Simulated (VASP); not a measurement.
**TiCuCl2: single point with PBE**

Crystal: TiCuCl2.

```xyz
4
Lattice="3.5610 0.0000 0.0000 -1.7805 3.0839 0.0000 0.0000 0.0000 5.5656" Properties=species:S:1:pos:R:3 pbc="T T T"
Ti    0.0000    0.0000    0.0000
Cu    0.0000    0.0000    2.7828
Cl    1.7805    1.0280    1.4688
Cl    0.0000    2.0559    4.0968
```

```yaml
Program: VASP 6.6.1
Task: single point
Functional: PBE
Potentials_or_basis: VASP PAW PBE potentials, release 64 (Ti_sv, Cu, Cl)
Cutoff: 600 eV
k_mesh: 6 × 6 × 4
Occupations: gaussian, width 0.1 eV
Spin: collinear spin
Starting_moments: "[1.0, 1.0, 0.0, 0.0] μB"
Dipole_correction: no
Further_INCAR_settings: ALGO = Normal; EDIFF = 1e-06; NBANDS = 30
```

```json
{"Pressure": "8.4 GPa", "Largest force": "0.646 eV/Å", "Net moment": "0.51 μB per cell", "Site moments": "Ti +0.39; Cu +0.01; Cl +0.00 μB", "Valence electrons inside the program's atomic spheres": "Ti 10.31; Cu 9.99; Cl 5.10"}
```

Forces in eV/Å, atoms in the order of the input:
```
Ti   0.000  0.000  0.000
Cu   0.000  0.000  0.000
Cl   0.000  0.000 -0.646
Cl   0.000  0.000  0.646
```

Stress tensor (GPa, compression positive):
```
7.66 0.00 0.00
0.00 7.66 0.00
0.00 0.00 9.89
```

Levels at points of the mesh, in eV from the Fermi level:
Spin up:
```
           k point  band 15  band 16  band 17  band 18  band 19  band 20  band 21  band 22  band 23  band 24
(0.00, 0.00, 0.00)    -3.90    -3.21    -3.21    -0.46    -0.27    -0.27     0.13     1.01     1.01     1.04
(0.50, 0.00, 0.00)    -3.53    -3.00    -2.90    -1.59     0.70     0.75     1.53     1.66     1.98     3.44
(0.00, 0.00, 0.50)    -3.81    -2.69    -2.69    -1.14    -0.68    -0.68     1.02     1.02     1.29     2.28
(0.50, 0.00, 0.50)    -3.52    -2.85    -2.66    -1.76     0.36     0.63     0.67     0.96     1.55     2.65
```
Spin down:
```tsv
k point	band 15	band 16	band 17	band 18	band 19	band 20	band 21	band 22
(0.00, 0.00, 0.00)	-3.89	-3.17	-3.17	-0.37	0.16	0.16	0.38	1.10
(0.50, 0.00, 0.00)	-3.53	-2.96	-2.89	-1.38	1.12	1.20	1.73	1.86
(0.00, 0.00, 0.50)	-3.80	-2.68	-2.68	-0.93	-0.26	-0.26	1.20	1.20
(0.50, 0.00, 0.50)	-3.52	-2.83	-2.65	-1.44	0.41	1.00	1.04	1.29
```

It took 100 s on 1 thread of AMD EPYC 9755 128-Core Processor, on a shared host, peak memory 0.23 GiB.

Caveat: the cell stands under pressure; a moment this small can come from the mesh or the smearing; a cell with one magnetic atom can't hold antiferromagnetic order, which such compounds often take; semilocal functionals often make such compounds metallic where correlation or magnetic order opens a gap, which also shifts bond lengths. With open d or f shells a metallic result of PBE can be an artefact of self-interaction; +U or a hybrid may open a gap.
